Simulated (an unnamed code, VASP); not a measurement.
**One calculation of MnO, two programs**

The input POSCAR:

```
MnO
1.0
    0.0000000000      2.2220003300      2.2220003300
    2.2220003300      0.0000000000      2.2220003300
    2.2220003300      2.2220003300      0.0000000000
Mn O
1 1
Direct
    0.0000000000      0.0000000000      0.0000000000
    0.5000000000      0.5000000000      0.5000000000
```

Contents of INCAR.step1:

```
ALGO = Normal
EDIFF = 1E-5
ENCUT = 770
GGA = PE
GGA_COMPAT = F
ISMEAR = 0
ISPIN = 2
LASPH = T
LCHARG = F
LDAU = T
LDAUJ = 0.9 0
LDAUL = 2 -1
LDAUTYPE = 1
LDAUU = 2 0
LMAXMIX = 4
LREAL = F
LWAVE = T
MAGMOM = 4.71 0.26
NBANDS = 22
NELM = 200
PREC = Accurate
SIGMA = 0.05
```

Contents of INCAR.step2:

```
ALGO = Normal
EDIFF = 1E-6
ENCUT = 770
GGA_COMPAT = F
ISIF = 2
ISMEAR = 0
ISPIN = 2
ISTART = 1
LASPH = T
LCHARG = T
LDAU = T
LDAUJ = 0.9 0
LDAUL = 2 -1
LDAUPRINT = 1
LDAUTYPE = 1
LDAUU = 2 0
LELF = T
LMAXMIX = 4
LMIXTAU = T
LORBIT = 11
LREAL = F
LVHAR = T
LWAVE = F
MAGMOM = 4.71 0.26
METAGGA = R2SCAN
NBANDS = 22
NELM = 200
PREC = Accurate
SIGMA = 0.05
```

File KPOINTS:

```
k-points
0
Gamma
  7 7 7
```

Input for the unnamed code:

```yaml
crystal:
  lattice:
    - [0.0, 2.22200033, 2.22200033]
    - [2.22200033, 0.0, 2.22200033]
    - [2.22200033, 2.22200033, 0.0]
  atoms:
    - { symbol: Mn, position: [0.0, 0.0, 0.0], spin: 5.0 }
    - { symbol: O, position: [0.5, 0.5, 0.5] }
basis:
  ecutwfc: 500
  ecutrho_ratio: 4
kpoints:
  mp_grid: { grid: [7, 7, 7] }
hamiltonian:
  xc: r2scan
  hubbard:
    sites:
      - { site: 0, l: d, u: 2.0, j: 0.9, starting_ns: [{ spin: up, occupation_matrix: s0up }, { spin: down, occupation_matrix: s0down }] }
    occupation_matrices:
      s0up:
        matrix:
          - [0.97, 0.0, 0.0, 0.0, 0.0]
          - [0.0, 0.97, 0.0, 0.0, 0.0]
          - [0.0, 0.0, 0.97, 0.0, 0.0]
          - [0.0, 0.0, 0.0, 0.97, 0.0]
          - [0.0, 0.0, 0.0, 0.0, 0.97]
      s0down:
        matrix:
          - [0.02, 0.0, 0.0, 0.0, 0.0]
          - [0.0, 0.02, 0.0, 0.0, 0.0]
          - [0.0, 0.0, 0.02, 0.0, 0.0]
          - [0.0, 0.0, 0.0, 0.02, 0.0]
          - [0.0, 0.0, 0.0, 0.0, 0.02]
    ns_hold: { iters: 12 }
scf:
  occupations: { method: gaussian, width: 0.05 }
  lower_state_search: "off"
  max_iter: 150
output:
  forces: true
  stress: true
  eigenvalues: true
  populations: true
  hubbard: { sites: [{ site: 0, l: d }] }
  write_density: true
  write_potential: true
  elf: true
  volumetric_format: npy
magnetization:
  spin_polarized: true
```

Alike in both runs: task single point; functional r2SCAN; k mesh 7 × 7 × 7; occupations gaussian, width 0.05 eV; collinear spin; Hubbard terms Mn d U = 2.0 eV, J = 0.9 eV.

```csv
,VASP,unnamed code
version,VASP 6.6.1,unnamed code
potentials or method,"VASP PAW PBE potentials, release 64 (Mn_sv, O)","scalar-relativistic, plane waves, PAW"
plane-wave cutoff (eV),770,500
valence electrons in the cell,21,21
```

```tsv
	VASP	unnamed code	unnamed code less VASP
gap on the k mesh at the Fermi level (eV)	0.29	0.28	-0.012
least direct gap on the mesh (eV)	3.03	3.12	+0.083
pressure (GPa)	0.8	1.9	+1.14
net moment per atom (μB)	2.50	2.50	0.000
size of the moment on the site where the two differ most (μB)	4.44	4.29	-0.156
```

VASP's potentials were made for PBE, not for r2SCAN. Site moments also hang on the region over which each program counts them. The programs project onto different local orbitals, so the same U acts differently, and such runs can settle in different states. The unnamed code's warnings: stability check not made.

Cost of the runs:

- unnamed code: 2.3 s of wall time on 2 threads of an Intel Xeon 6975P-C (Granite Rapids), started by `dft run input.yaml --threads 2 --pin off --max-ram 3072MiB --backend cpu --events-out ev --progress --plain --runs-dir out`.

Each run was timed once on a shared host, so it is rough. A run may also have computed things that aren't shown. The unnamed code was a development build. These times show the scale of the cost.
